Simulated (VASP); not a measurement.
A run of VASP 6.6.1 is set up as follows.

Contents of INCAR:

```
SYSTEM = In
PREC     = Accurate       ! precision mode
ENCUT    = 520            ! plane-wave cutoff, eV
EDIFF    = 1E-6           ! SCF threshold, eV
ISMEAR   = -1             ! smearing method
SIGMA    = 0.1            ! smearing width, eV
LREAL    = .FALSE.        ! projectors in reciprocal space
LASPH    = .TRUE.         ! aspherical terms in the spheres
NELM     = 100            ! most SCF steps
ALGO     = Normal         ! electronic algorithm
ISIF     = 2              ! what is computed and relaxed
LWAVE    = .FALSE.        ! write WAVECAR
LCHARG   = .TRUE.         ! write CHGCAR
GGA      = RE             ! functional
LELF     = .TRUE.         ! ELF
LVHAR    = .TRUE.       
NBANDS   = 34             ! bands
```

KPOINTS

```
Automatic mesh
0
G
  12 12 4
  0 0 0
```

Contents of POSCAR:

```
In
1.0
    3.5217968363      0.0000000000      0.0000000000
   -1.7608984181      3.0499655272      0.0000000000
    0.0000000000      0.0000000000     11.4390802079
In
4
Direct
    0.0000000000      0.0000000000      0.0000000000
    0.0000000000      0.0000000000      0.5000000000
    0.3333333333      0.6666666667      0.2500000000
    0.6666666667      0.3333333333      0.7500000000
```

Potentials or basis: VASP PAW PBE potentials, release 64 (In_d).

The run is started by

```bash
$ cat potpaw_PBE.64/In_d/POTCAR > POTCAR
$ mpirun -np 1 vasp_std > vasp.out
```

Task: Predict the pressure.

Result: -2.0 GPa.

Task: What does it give for the band gap on the k mesh?

Result: Zero (bands 26 and 27 overlap by 4.16 eV).

Caveat: the PAW data sets were made with another functional, which shifts forces and pressure a little; spin-orbit coupling is left out, which moves the levels of the heavy elements.

Cost: the revPBE single point behind this (4 atoms in its input) took 2.9 min (wall time) on one MPI rank of AMD EPYC 7R13 (Zen 3). The host was shared with other jobs, which can slow a run.
